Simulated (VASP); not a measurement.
Crystal: Sb.

```
Sb
1.0
     5.35559    0.00000    0.00000
    -2.67780    4.63808    0.00000
     0.00000    0.00000    3.28298
Sb
3
Direct
  0.00000 0.00000 0.00000
  0.33333 0.66667 0.50000
  0.66667 0.33333 0.50000
```

This isn't the form of Sb at room conditions, which is rhombohedral.

| Item | Value |
| --- | --- |
| Program | VASP 6.6.1 |
| Task | relaxation of cell and atoms |
| Functional | RPBE |
| Potentials or basis | VASP PAW PBE potentials, release 64 (Sb) |
| Cutoff | 500 eV |
| k mesh | 7 × 7 × 10 |
| Occupations | fermi-dirac, width 0.1 eV |
| Spin | no spin polarisation |

At the start: pressure 2.1 GPa; volume 27.18 Å³/atom.

**Question.** How do energy, volume and symmetry change on relaxing?

**Answer.** Over 6 steps the energy falls by 8.9 meV/atom and the volume is 28.21 Å³/atom (+3.8 %); space group P6/mmm (No. 191, to 0.1 Å) before and after.

Step by step:
```tsv
step	energy change (eV)	largest force (eV/Å)	pressure (GPa)	volume (Å³)
1	0.0000	0.0000	2.13	81.55
2	-0.0202	0.0000	-0.84	85.89
3	-0.0227	0.0000	-0.15	84.76
4	-0.0256	0.0000	-0.10	84.69
5	-0.0268	0.0000	-0.05	84.62
6	-0.0268	0.0000	-0.04	84.62
```

Final structure:
```xyz
3
Lattice="5.4725 0.0000 0.0000 -2.7363 4.7394 0.0000 0.0000 0.0000 3.2624" Properties=species:S:1:pos:R:3 pbc="T T T"
Sb   -2.7363    4.7394    3.2624
Sb    0.0000    3.1596    1.6312
Sb    2.7363    1.5798    1.6312
```

Caveat: the PAW data sets were made with another functional, which shifts forces and pressure a little; an odd number of electrons without spin polarisation forces a metal; a magnetic or distorted state may lie lower.

Run time: the RPBE cell relaxation behind this (3 atoms in its input) took 96 s of wall time on one MPI rank of Intel Xeon (Emerald Rapids). The command was `mpirun -np 1 vasp_std > vasp.out`. The host was shared with other jobs, which can slow a run.
